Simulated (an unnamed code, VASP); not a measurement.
## Sr in VASP and in the unnamed code

The input INCAR:

```
ALGO     = Fast           # electronic algorithm
EDIFF    = 1E-7           # SCF threshold, eV
ENCUT    = 520            # plane-wave cutoff, eV
GGA      = PS             # functional
ISIF     = 2              # what is computed and relaxed
ISMEAR   = 0              # smearing method
LASPH    = True           # aspherical terms in the spheres
LCHARG   = False          # write CHGCAR
LREAL    = False          # projectors in reciprocal space
LWAVE    = False          # write WAVECAR
NBANDS   = 17             # bands
NELM     = 80             # most SCF steps
PREC     = Accurate       # precision mode
SIGMA    = 0.1            # smearing width, eV
```

Contents of KPOINTS:

```
k-points
0
Gamma
  12 12 12
```

The input POSCAR:

```
Sr
1.0
    4.6699047934      0.0000000000      0.0000000000
    0.0000000000      4.6699047934      0.0000000000
    0.2101457157      0.0000000000      4.6699047934
Sr
2
Direct
    0.0000000000      0.0000000000      0.0000000000
    0.5000000000      0.5000000000      0.5000000000
```

Input for the unnamed code:

```yaml
crystal:
  lattice:
    - [4.6699047934, 0.0, 0.0]
    - [0.0, 4.6699047934, 0.0]
    - [0.2101457157, 0.0, 4.6699047934]
  atoms:
    - { symbol: Sr, position: [0.0, 0.0, 0.0] }
    - { symbol: Sr, position: [0.5, 0.5, 0.5] }
basis:
  ecutwfc: 420
kpoints:
  mp_grid: { grid: [12, 12, 12] }
hamiltonian:
  xc: pbesol
scf:
  occupations: { method: gaussian, width: 0.1 }
output:
  forces: true
  stress: true
  eigenvalues: true
```

Change from the starting cell: shear of c along a, cell held, atoms relaxed: +4.5 %.

Alike in both runs: task single point; functional PBEsol; k mesh 12 × 12 × 12; occupations gaussian, width 0.1 eV; no spin polarisation.

```csv
,VASP,unnamed code
version,VASP 6.6.1,unnamed code
potentials or method,"VASP PAW PBE potentials, release 64 (Sr_sv)","scalar-relativistic, plane waves, PAW"
plane-wave cutoff (eV),520,420
valence electrons in the cell,20,20
```

```tsv
	VASP	unnamed code	unnamed code less VASP
gap on the k mesh at the Fermi level (eV)	none	none	-
pressure (GPa)	0.0	0.0	-0.01
traceless stress, the component that is largest in VASP (GPa)	-0.69	-0.69	+0.002
```

VASP's potentials were made for PBE, not for PBEsol. A gap of «none» marks a metal or a gap that the smearing closes.

Run times:

- unnamed code: 33 s of wall time on 1 thread of an Arm Neoverse V1, started by `dft run input.yaml --threads 1 --pin off --max-ram 2560MiB --backend cpu --events-out ev --progress --plain --runs-dir out`.

Each run was timed once on a shared host, so it is rough. A run may also have computed things that aren't shown. The unnamed code was a development build. These times show the scale of the cost.
